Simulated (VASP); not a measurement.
# Au in VASP: notebook

Runs on Au. Level: PBE. Tasks: electric field gradients.

Everything below comes from runs of VASP 6.6.1. Logs are shortened: lines on timing, memory, paths and dates and some standing lists are left out, and cuts for length are marked.

### Step 1. The cell of the first run

The structure is cubic, space group Pm-3m (No. 221). The conventional cell has a = 2.748 Å, b = 2.748 Å, c = 2.748 Å, α = 90.00°, β = 90.00°, γ = 90.00°. Within 3.6 Å of Au (site symmetry m-3m) lie 6 Au at 2.75 Å.

### Step 2. Electric field gradients, PBE

INCAR reads:

```
SYSTEM = Au
ALGO = Normal ; EDIFF = 1E-8
ENCUT = 520 ; GGA = PE
ISIF = 2 ; ISMEAR = -1
LASPH = .True. ; LCHARG = .False.
LEFG = .True. ; LREAL = .False.
LWAVE = .False. ; NBANDS = 12
NELM = 80 ; PREC = Accurate
SIGMA = 0.08
```

KPOINTS reads:

```
k-points
0
Gamma
  12 12 12
  0 0 0
```

POSCAR reads:

```
Au
1.0
    2.7478366896      0.0000000000      0.0000000000
    0.0000000000      2.7478366896      0.0000000000
    0.0000000000      0.0000000000      2.7478366896
Au
1
Direct
    0.0000000000      0.0000000000      0.0000000000
```

Potentials or basis: VASP PAW PBE potentials, release 64 (Au).

On the command line:

```bash
> cat potpaw_PBE.64/Au/POTCAR > POTCAR
> mpirun -np 1 vasp_std > vasp.out
```

OUTCAR:

```text
SYSTEM = Au
   EDIFF = 1E-8
   ENCUT = 520
   GGA = PE
   ISIF = 2
   ISMEAR = -1
   LASPH = .True.
   LREAL = .False.
   NELM = 80
   PREC = Accurate

 ion  position               nearest neighbor table
   1  0.000  0.000  0.000-

  LATTYP: Found a simple cubic cell.
 ALAT       =     2.7478366896

  Lattice vectors:

 A1 = (   2.7478366896,   0.0000000000,   0.0000000000)
 A2 = (   0.0000000000,   2.7478366896,   0.0000000000)
 A3 = (   0.0000000000,   0.0000000000,   2.7478366896)

Analysis of symmetry for initial positions (statically):
=====================================================================
 Subroutine PRICEL returns:
 Original cell was already a primitive cell.

 Routine SETGRP: Setting up the symmetry group for a
 simple cubic supercell.

 Subroutine GETGRP returns: Found 48 space group operations
 (whereof 48 operations were pure point group operations)
 out of a pool of 48 trial point group operations.

The static configuration has the point symmetry O_h .

Analysis of symmetry for dynamics (positions and initial velocities):
=====================================================================
 Subroutine PRICEL returns:
 Original cell was already a primitive cell.

 Routine SETGRP: Setting up the symmetry group for a
 simple cubic supercell.

 Subroutine GETGRP returns: Found 48 space group operations
 (whereof 48 operations were pure point group operations)
 out of a pool of 48 trial point group operations.

The dynamic configuration has the point symmetry O_h .

 Subroutine INISYM returns: Found 48 space group operations
 (whereof 48 operations are pure point group operations),
 and found     1 'primitive' translations

----------------------------------------------------------------------------------------

                                     Primitive cell

  volume of cell :      20.7478

  direct lattice vectors                    reciprocal lattice vectors
     2.747836690  0.000000000  0.000000000     0.363922646  0.000000000  0.000000000
     0.000000000  2.747836690  0.000000000     0.000000000  0.363922646  0.000000000
     0.000000000  0.000000000  2.747836690     0.000000000  0.000000000  0.363922646

  length of vectors
     2.747836690  2.747836690  2.747836690     0.363922646  0.363922646  0.363922646

  position of ions in fractional coordinates (direct lattice)
     0.000000000  0.000000000  0.000000000

  ion indices of the primitive-cell ions
   primitive index   ion index
                 1           1

----------------------------------------------------------------------------------------

 KPOINTS: k-points

Automatic generation of k-mesh.
 Grid dimensions read from file:
 generate k-points for:   12   12   12

 Generating k-lattice:

  Cartesian coordinates                     Fractional coordinates (reciprocal lattice)
     0.030326887  0.000000000  0.000000000     0.083333333  0.000000000  0.000000000
     0.000000000  0.030326887  0.000000000     0.000000000  0.083333333  0.000000000
     0.000000000  0.000000000  0.030326887     0.000000000  0.000000000  0.083333333

  Length of vectors
     0.030326887  0.030326887  0.030326887

  Shift w.r.t. Gamma in fractional coordinates (k-lattice)
     0.000000000  0.000000000  0.000000000

 Subroutine IBZKPT returns following result:
 ===========================================

 Found     84 irreducible k-points:

 Following reciprocal coordinates:
            Coordinates               Weight
  0.000000  0.000000  0.000000      1.000000
  0.083333  0.000000  0.000000      6.000000
  0.166667  0.000000  0.000000      6.000000
  0.250000  0.000000  0.000000      6.000000
  0.333333  0.000000  0.000000      6.000000
  0.416667  0.000000  0.000000      6.000000
[... 16 lines left out ...]
  0.333333  0.333333  0.000000     12.000000
  0.416667  0.333333  0.000000     24.000000
 [... further k-points ...]
   k-points           NKPTS =     84   k-points in BZ     NKDIM =     84   number of bands    NBANDS=     12
   number of dos      NEDOS =    301   number of ions     NIONS =      1
   total plane-waves  NPLWV =   8000
   dimension x,y,z NGX =    20 NGY =   20 NGZ =   20
   dimension x,y,z NGXF=    40 NGYF=   40 NGZF=   40
   ions per type =               1
   NGX,Y,Z   is equivalent  to a cutoff of  12.10, 12.10, 12.10 a.u.
   NGXF,Y,Z  is equivalent  to a cutoff of  24.20, 24.20, 24.20 a.u.
 SYSTEM =  Au
   PREC   = accura    normal or accurate (medium, high low for compatibility)
   ISTART =      0    job   : 0-new  1-cont  2-samecut
   ICHARG =      2    charge: 1-file 2-atom 10-const
   ISPIN  =      1    spin polarized calculation?
   LNONCOLLINEAR =      F non collinear calculations
   LSORBIT =      F    spin-orbit coupling
   LASPH  =      T    aspherical Exc in radial PAW
   ENCUT  =  520.0 eV  38.22 Ry    6.18 a.u.   5.11  5.11  5.11*2*pi/ulx,y,z
   NELM   =     80;   NELMIN=  2; NELMDL= -5     # of ELM steps
   EDIFF  = 0.1E-07   stopping-criterion for ELM
   LREAL  =      F    real-space projection
   EDIFFG = 0.1E-06   stopping-criterion for IOM
   NSW    =      0    number of steps for IOM
   IBRION =     -1    ionic relax: 0-MD 1-quasi-New 2-CG
   NFREE  =      0    steps in history (QN), initial steepest desc. (CG)
   ISIF   =      2    stress and relaxation
   ISYM   =      2    0-nonsym 1-usesym 2-fastsym
   POTIM  = 0.5000    time-step for ionic-motion
   TEBEG  =    0.0;   TEEND  =   0.0 temperature during run
   PSTRESS=    0.0 pullay stress
   NELECT =      11.0000    total number of electrons
   NUPDOWN=      -1.0000    fix difference up-down
   EMIN   =  10.00;   EMAX   =-10.00  energy-range for DOS
   EFERMI =   0.00;   METHOD = LEGACY
   ISMEAR =    -1;   SIGMA  =   0.08  broadening in eV -4-tet -1-fermi 0-gaus
   EFERMI_NEDOS =   21; number of points for ismear=-14 and -15
   IALGO  =     38    algorithm
   IMIX   =      4    mixing-type and parameters
     AMIX     =   0.40;   BMIX     =  1.00
     AMIX_MAG =   1.60;   BMIX_MAG =  1.00
  volume/ion in A,a.u.               =      20.75       140.01
  Fermi-wavevector in a.u.,A,eV,Ry     =   1.324997  2.503881 23.886611  1.755616
  Thomas-Fermi vector in A             =   2.454490
   LORBIT       =      0    0 simple, 1 ext, 2 COOP (PROOUT), +10 PAW based schemes
   GGA     = PE    functional components
   LHFCALC =     F    Hartree Fock is set to
   AEXX    =    0.0000 exact exchange contribution
   IVDW    =     0    specifies the selected vdW correction
   LEPSILON=     F    determine dielectric tensor
   LRPA    =     F    only Hartree local field effects (RPA)
 non-spin polarized calculation
  energy-cutoff  :      520.00
  volume of cell :       20.75
 maximum number of plane-waves:       587
   NGX = 11   NGY = 11   NGZ = 11

 number of electron      10.9999996 magnetization

 Free energy of the ion-electron system (eV)
  ---------------------------------------------------
  ext. energy  EPLUGINS =         0.00000000
  ---------------------------------------------------
  free energy    TOTEN  =        -3.02411098 eV

  energy without entropy =       -3.01720255  energy(sigma->0) =       -3.02065676

 E-fermi :   6.2893     XC(G=0): -11.4289

 val. band max:        6.2777449655   @ k =   0.5000   0.0833   0.0000
 cond. band min:       6.3425219936   @ k =   0.4167   0.1667   0.1667
 fundamental gap:      0.0647770282
 Fermi energy:         6.2893183912

 k-point     1 :       0.0000    0.0000    0.0000
  band No.  band energies     occupation
      1      -1.4725      2.00000
      2       0.6723      2.00000
      3       0.6723      2.00000
      4       4.8354      2.00000
      5       4.8354      2.00000
      6       4.8354      2.00000
      7      20.1215      0.00000
      8      20.1215      0.00000
      9      20.1215      0.00000
     10      24.9300      0.00000
     11      27.3654      0.00000
     12      27.3654      0.00000

 k-point     2 :       0.0833    0.0000    0.0000
  band No.  band energies     occupation
      1      -1.3055      2.00000
      2       0.6976      2.00000
      3       0.8042      2.00000
      4       4.7257      2.00000
      5       4.7257      2.00000
      6       4.8443      2.00000
      7      18.8046      0.00000
      8      20.3957      0.00000
      9      20.3957      0.00000
     10      25.5940      0.00000
     11      26.8236      0.00000
     12      28.2347      0.00000
[... 316 lines left out ...]
 k-point    24 :       0.4167    0.3333    0.0000
  band No.  band energies     occupation
      1       1.1759      2.00000
      2       1.3210      2.00000
      3       3.6798      2.00000
      4       3.9489      2.00000
      5       4.1704      2.00000
      6       6.8531      0.00174
      7      11.2249      0.00000
      8      15.8277      0.00000
      9      20.0104      0.00000
     10      25.8617      0.00000
     11      28.2636      0.00000
     12      28.5058      0.00000

 [... further k-points ...]

------------------------ aborting loop because EDIFF is reached ----------------------------------------

  FORCE on cell =-STRESS in cart. coord.  units (eV):
  Direction    XX          YY          ZZ          XY          YZ          ZX
  --------------------------------------------------------------------------------------
  -------------------------------------------------------------------------------------
  Total       -0.0215206     -0.0215206     -0.0215206      0.0000000     -0.0000000     -0.0000000
  in kB       -1.6618524     -1.6618524     -1.6618524      0.0000000     -0.0000000     -0.0000000
  external PRESSURE =      -1.6618524 kB  Pullay stress =       0.0000000 kB

 VOLUME and BASIS-vectors are now :
 -----------------------------------------------------------------------------
  energy-cutoff  :      520.00
  volume of cell :       20.75
      direct lattice vectors                 reciprocal lattice vectors
     2.747836690  0.000000000  0.000000000     0.363922646  0.000000000  0.000000000
     0.000000000  2.747836690  0.000000000     0.000000000  0.363922646  0.000000000
     0.000000000  0.000000000  2.747836690     0.000000000  0.000000000  0.363922646

 POSITION                                       TOTAL-FORCE (eV/Angst)
 -----------------------------------------------------------------------------------
      0.00000      0.00000      0.00000         0.000000      0.000000      0.000000
 -----------------------------------------------------------------------------------
    total drift:                                0.000000      0.000000      0.000000

  FREE ENERGIE OF THE ION-ELECTRON SYSTEM (eV)
  ---------------------------------------------------
  free  energy   TOTEN  =        -3.0241109799 eV

  energy  without entropy=       -3.0172025455  energy(sigma->0) =       -3.02065676

 Electric field gradients (V/A^2)
---------------------------------------------------------------------
 ion       V_xx      V_yy      V_zz      V_xy      V_xz      V_yz
---------------------------------------------------------------------
   1      -0.000    -0.000     0.000     0.000    -0.000    -0.000
---------------------------------------------------------------------

 Electric field gradients after diagonalization (V/A^2)
 (convention: |V_zz| > |V_xx| > |V_yy|)
----------------------------------------------------------------------
 ion       V_xx      V_yy      V_zz     asymmetry (V_yy - V_xx)/ V_zz
----------------------------------------------------------------------
   1      -0.000    -0.000     0.000       0.136
----------------------------------------------------------------------

           NMR quadrupolar parameters

 Cq : quadrupolar parameter    Cq=e*Q*V_zz/h
 eta: asymmetry parameters     (V_yy - V_xx)/ V_zz
 Q  : nuclear electric quadrupole moment in mb (millibarn)
----------------------------------------------------------------------
 ion       Cq(MHz)       eta       Q (mb)
----------------------------------------------------------------------
   1       0.000       0.136       1.000
----------------------------------------------------------------------
```

It took 9.7 s on 1 thread of Intel Xeon 6975P-C (Granite Rapids), shared host; peak memory 0.14 GiB.

Results:

| Property | Result |
| --- | --- |
| Free energy | -3.0241 eV |
| Pressure | -0.2 GPa |

Caveat: without QUAD_EFG the Cq values of the log hold for a quadrupole moment of 1 mb, not for the nuclei; spin-orbit coupling is left out, which moves the levels of the heavy elements.

(Part 1 of 2 ends here.)
